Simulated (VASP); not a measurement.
# GaAs (F-43m) in VASP: single point with PBE

Aim: the single point of GaAs with PBE.

Program: VASP 6.6.1. These are calculated values, not measurements. Logs are shortened: lines on timing, memory, paths and dates and some standing lists are left out, and cuts for length are marked.

### Step 1. The cell of the first run

It takes space group F-43m (No. 216, cubic). Conventional cell: a = 5.746 Å, b = 5.746 Å, c = 5.746 Å, α = 90.00°, β = 90.00°, γ = 90.00°. Ga (site symmetry -43m) has 4 As at 2.49 Å within 3.3 Å. As (site symmetry -43m) has 4 Ga at 2.49 Å within 3.3 Å.

### Step 2. Single point, PBE

INCAR

```
ALGO = Normal ; EDIFF = 1E-6
ENCUT = 500 ; GGA = PE
GGA_COMPAT = F ; ISIF = 2
ISMEAR = 0 ; LASPH = T
LCHARG = T ; LELF = T
LREAL = F ; LVHAR = T
LWAVE = F ; NBANDS = 16
NELM = 120 ; PREC = Accurate
SIGMA = 0.02
```

KPOINTS

```
k-points
0
Gamma
  12 12 12
```

POSCAR

```
GaAs
1.0
    0.0000000000      2.8729804335      2.8729804335
    2.8729804335      0.0000000000      2.8729804335
    2.8729804335      2.8729804335      0.0000000000
Ga As
1 1
Direct
    0.0000000000      0.0000000000      0.0000000000
    0.2500000000      0.2500000000      0.2500000000
```

Potentials or basis: VASP PAW PBE potentials, release 64 (Ga_d, As).

The run is started by

```sh
$ cat potpaw_PBE.64/Ga_d/POTCAR potpaw_PBE.64/As/POTCAR > POTCAR
$ mpirun -np 1 vasp_std > vasp.out
```

OUTCAR:

```text
EDIFF = 1E-6
   ENCUT = 500
   GGA = PE
   ISIF = 2
   ISMEAR = 0
   LASPH = T
   LREAL = F
   NELM = 120
   PREC = Accurate

 ion  position               nearest neighbor table
   1  0.000  0.000  0.000-   2 2.49   2 2.49   2 2.49   2 2.49
   2  0.250  0.250  0.250-   1 2.49   1 2.49   1 2.49   1 2.49

  LATTYP: Found a face centered cubic cell.
 ALAT       =     5.7459608670

  Lattice vectors:

 A1 = (   0.0000000000,   2.8729804335,   2.8729804335)
 A2 = (   2.8729804335,   0.0000000000,   2.8729804335)
 A3 = (   2.8729804335,   2.8729804335,   0.0000000000)

Analysis of symmetry for initial positions (statically):
=====================================================================
 Subroutine PRICEL returns:
 Original cell was already a primitive cell.

 Routine SETGRP: Setting up the symmetry group for a
 face centered cubic supercell.

 Subroutine GETGRP returns: Found 24 space group operations
 (whereof 24 operations were pure point group operations)
 out of a pool of 48 trial point group operations.

The static configuration has the point symmetry T_d .

Analysis of symmetry for dynamics (positions and initial velocities):
=====================================================================
 Subroutine PRICEL returns:
 Original cell was already a primitive cell.

 Routine SETGRP: Setting up the symmetry group for a
 face centered cubic supercell.

 Subroutine GETGRP returns: Found 24 space group operations
 (whereof 24 operations were pure point group operations)
 out of a pool of 48 trial point group operations.

The dynamic configuration has the point symmetry T_d .

 Subroutine INISYM returns: Found 24 space group operations
 (whereof 24 operations are pure point group operations),
 and found     1 'primitive' translations

----------------------------------------------------------------------------------------

                                     Primitive cell

  volume of cell :      47.4273

  direct lattice vectors                    reciprocal lattice vectors
     0.000000000  2.872980433  2.872980433    -0.174035296  0.174035296  0.174035296
     2.872980433  0.000000000  2.872980433     0.174035296 -0.174035296  0.174035296
     2.872980433  2.872980433  0.000000000     0.174035296  0.174035296 -0.174035296

  length of vectors
     4.063007893  4.063007893  4.063007893     0.301437975  0.301437975  0.301437975

  position of ions in fractional coordinates (direct lattice)
     0.000000000  0.000000000  0.000000000
     0.250000000  0.250000000  0.250000000

  ion indices of the primitive-cell ions
   primitive index   ion index
                 1           1
                 2           2

----------------------------------------------------------------------------------------

 KPOINTS: k-points

Automatic generation of k-mesh.
 Grid dimensions read from file:
 generate k-points for:   12   12   12

 Generating k-lattice:

  Cartesian coordinates                     Fractional coordinates (reciprocal lattice)
    -0.014502941  0.014502941  0.014502941     0.083333333  0.000000000  0.000000000
     0.014502941 -0.014502941  0.014502941     0.000000000  0.083333333  0.000000000
     0.014502941  0.014502941 -0.014502941     0.000000000  0.000000000  0.083333333

  Length of vectors
     0.025119831  0.025119831  0.025119831

  Shift w.r.t. Gamma in fractional coordinates (k-lattice)
     0.000000000  0.000000000  0.000000000

 Subroutine IBZKPT returns following result:
 ===========================================

 Found     72 irreducible k-points:

 Following reciprocal coordinates:
            Coordinates               Weight
  0.000000  0.000000  0.000000      1.000000
  0.083333  0.000000  0.000000      8.000000
  0.166667  0.000000  0.000000      8.000000
  0.250000  0.000000  0.000000      8.000000
  0.333333  0.000000  0.000000      8.000000
  0.416667  0.000000  0.000000      8.000000
[... 16 lines left out ...]
  0.500000  0.166667  0.000000     24.000000
 -0.416667  0.166667  0.000000     24.000000
 [... further k-points ...]
   k-points           NKPTS =     72   k-points in BZ     NKDIM =     72   number of bands    NBANDS=     16
   number of dos      NEDOS =    301   number of ions     NIONS =      2
   total plane-waves  NPLWV =  27000
   dimension x,y,z NGX =    30 NGY =   30 NGZ =   30
   dimension x,y,z NGXF=    60 NGYF=   60 NGZF=   60
   ions per type =               1   1
   NGX,Y,Z   is equivalent  to a cutoff of  12.28, 12.28, 12.28 a.u.
   NGXF,Y,Z  is equivalent  to a cutoff of  24.55, 24.55, 24.55 a.u.
 SYSTEM =  unknown system
   PREC   = accura    normal or accurate (medium, high low for compatibility)
   ISTART =      0    job   : 0-new  1-cont  2-samecut
   ICHARG =      2    charge: 1-file 2-atom 10-const
   ISPIN  =      1    spin polarized calculation?
   LNONCOLLINEAR =      F non collinear calculations
   LSORBIT =      F    spin-orbit coupling
   LASPH  =      T    aspherical Exc in radial PAW
   ENCUT  =  500.0 eV  36.75 Ry    6.06 a.u.   7.41  7.41  7.41*2*pi/ulx,y,z
   NELM   =    120;   NELMIN=  2; NELMDL= -5     # of ELM steps
   EDIFF  = 0.1E-05   stopping-criterion for ELM
   LREAL  =      F    real-space projection
   EDIFFG = 0.1E-04   stopping-criterion for IOM
   NSW    =      0    number of steps for IOM
   IBRION =     -1    ionic relax: 0-MD 1-quasi-New 2-CG
   NFREE  =      0    steps in history (QN), initial steepest desc. (CG)
   ISIF   =      2    stress and relaxation
   ISYM   =      2    0-nonsym 1-usesym 2-fastsym
   POTIM  = 0.5000    time-step for ionic-motion
   TEBEG  =    0.0;   TEEND  =   0.0 temperature during run
   PSTRESS=    0.0 pullay stress
   NELECT =      18.0000    total number of electrons
   NUPDOWN=      -1.0000    fix difference up-down
   EMIN   =  10.00;   EMAX   =-10.00  energy-range for DOS
   EFERMI =   0.00;   METHOD = LEGACY
   ISMEAR =     0;   SIGMA  =   0.02  broadening in eV -4-tet -1-fermi 0-gaus
   EFERMI_NEDOS =   21; number of points for ismear=-14 and -15
   IALGO  =     38    algorithm
   IMIX   =      4    mixing-type and parameters
     AMIX     =   0.40;   BMIX     =  1.00
     AMIX_MAG =   1.60;   BMIX_MAG =  1.00
  volume/ion in A,a.u.               =      23.71       160.03
  Fermi-wavevector in a.u.,A,eV,Ry     =   1.185286  2.239865 19.114851  1.404902
  Thomas-Fermi vector in A             =   2.321482
   LORBIT       =      0    0 simple, 1 ext, 2 COOP (PROOUT), +10 PAW based schemes
   GGA     = PE    functional components
   LHFCALC =     F    Hartree Fock is set to
   AEXX    =    0.0000 exact exchange contribution
   IVDW    =     0    specifies the selected vdW correction
   LEPSILON=     F    determine dielectric tensor
   LRPA    =     F    only Hartree local field effects (RPA)
 non-spin polarized calculation
 Gauss-broadening in eV      SIGMA  =   0.02
  energy-cutoff  :      500.00
  volume of cell :       47.43
 maximum number of plane-waves:      1243
 NGX is ok and might be reduce to    30

 number of electron      17.9999987 magnetization

 Free energy of the ion-electron system (eV)
  ---------------------------------------------------
  ext. energy  EPLUGINS =         0.00000000
  ---------------------------------------------------
  free energy    TOTEN  =        -8.27618226 eV

  energy without entropy =       -8.27618226  energy(sigma->0) =       -8.27618226

 E-fermi :   3.5692     XC(G=0):  -9.3717

 val. band max:        3.4862777237   @ k =   0.0000   0.0000   0.0000
 cond. band min:       3.6474198771   @ k =   0.0000   0.0000   0.0000
 fundamental gap:      0.1611421534
 Fermi energy:         3.5691753214

 k-point     1 :       0.0000    0.0000    0.0000
  band No.  band energies     occupation
      1     -11.2389      2.00000
      2     -11.2389      2.00000
      3     -11.2389      2.00000
      4     -11.1709      2.00000
      5     -11.1709      2.00000
      6      -8.9013      2.00000
[... 8 lines left out ...]
     15      13.4895      0.00000
     16      13.4895      0.00000

 k-point     2 :       0.0833    0.0000    0.0000
  band No.  band energies     occupation
      1     -11.2438      2.00000
      2     -11.2375      2.00000
      3     -11.2375      2.00000
      4     -11.1710      2.00000
      5     -11.1710      2.00000
      6      -8.8252      2.00000
[... 8 lines left out ...]
     15      12.9887      0.00000
     16      12.9887      0.00000

 k-point     3 :       0.1667    0.0000    0.0000
  band No.  band energies     occupation
      1     -11.2567      2.00000
      2     -11.2339      2.00000
      3     -11.2339      2.00000
      4     -11.1710      2.00000
      5     -11.1710      2.00000
      6      -8.6036      2.00000
[... 8 lines left out ...]
     15      12.4667      0.00000
     16      12.4667      0.00000

 k-point     4 :       0.2500    0.0000    0.0000
  band No.  band energies     occupation
      1     -11.2733      2.00000
      2     -11.2294      2.00000
      3     -11.2294      2.00000
      4     -11.1706      2.00000
      5     -11.1706      2.00000
      6      -8.2586      2.00000
[... 8 lines left out ...]
     15      12.4413      0.00000
     16      12.4413      0.00000
[... 324 lines left out ...]
 k-point    22 :       0.4167    0.1667    0.0000
  band No.  band energies     occupation
      1     -11.3023      2.00000
      2     -11.2196      2.00000
      3     -11.2166      2.00000
      4     -11.1763      2.00000
      5     -11.1657      2.00000
      6      -7.4768      2.00000
[... 8 lines left out ...]
     15      14.1848      0.00000
     16      15.0618      0.00000

 k-point    23 :       0.5000    0.1667    0.0000
  band No.  band energies     occupation
      1     -11.3079      2.00000
      2     -11.2189      2.00000
      3     -11.2156      2.00000
      4     -11.1739      2.00000
      5     -11.1664      2.00000
      6      -7.1590      2.00000
[... 8 lines left out ...]
     15      14.7578      0.00000
     16      15.1455      0.00000

 k-point    24 :      -0.4167    0.1667    0.0000
  band No.  band energies     occupation
      1     -11.3079      2.00000
      2     -11.2191      2.00000
      3     -11.2164      2.00000
      4     -11.1714      2.00000
      5     -11.1685      2.00000
      6      -7.1085      2.00000
[... 8 lines left out ...]
     15      13.7010      0.00000
     16      14.4068      0.00000

 [... further k-points ...]

------------------------ aborting loop because EDIFF is reached ----------------------------------------

  FORCE on cell =-STRESS in cart. coord.  units (eV):
  Direction    XX          YY          ZZ          XY          YZ          ZX
  --------------------------------------------------------------------------------------
  -------------------------------------------------------------------------------------
  Total        0.0380419      0.0380419      0.0380419     -0.0000000      0.0000000     -0.0000000
  in kB        1.2851232      1.2851232      1.2851232     -0.0000000      0.0000000     -0.0000000
  external PRESSURE =       1.2851232 kB  Pullay stress =       0.0000000 kB

 VOLUME and BASIS-vectors are now :
 -----------------------------------------------------------------------------
  energy-cutoff  :      500.00
  volume of cell :       47.43
      direct lattice vectors                 reciprocal lattice vectors
     0.000000000  2.872980433  2.872980433    -0.174035296  0.174035296  0.174035296
     2.872980433  0.000000000  2.872980433     0.174035296 -0.174035296  0.174035296
     2.872980433  2.872980433  0.000000000     0.174035296  0.174035296 -0.174035296

 POSITION                                       TOTAL-FORCE (eV/Angst)
 -----------------------------------------------------------------------------------
      0.00000      0.00000      0.00000         0.000000      0.000000      0.000000
      1.43649      1.43649      1.43649        -0.000000     -0.000000     -0.000000
 -----------------------------------------------------------------------------------
    total drift:                                0.000000      0.000000      0.000000

  FREE ENERGIE OF THE ION-ELECTRON SYSTEM (eV)
  ---------------------------------------------------
  free  energy   TOTEN  =        -8.2761822641 eV

  energy  without entropy=       -8.2761822641  energy(sigma->0) =       -8.27618226
```

It took 45 s on 1 thread of Intel Xeon (Emerald Rapids), shared host; peak memory 0.2 GiB.

Results:

* Free energy: -8.2762 eV
* Pressure: 0.1 GPa
* Band gap on the k mesh: 0.16 eV

Levels at points of the mesh, in eV from the valence-band top:
```csv
k point,band 6,band 7,band 8,band 9,band 10,band 11,band 12,band 13
"(0.00, 0.00, 0.00)",-12.39,0.00,0.00,0.00,0.16,3.72,3.72,3.72
"(0.50, 0.00, 0.00)",-10.77,-6.38,-1.07,-1.07,0.87,4.62,4.62,7.70
"(0.50, 0.50, 0.00)",-10.09,-6.60,-2.51,-2.51,1.55,1.68,9.78,9.78
```

Caveat: semilocal functionals underestimate gaps, and a narrow one can read as zero.
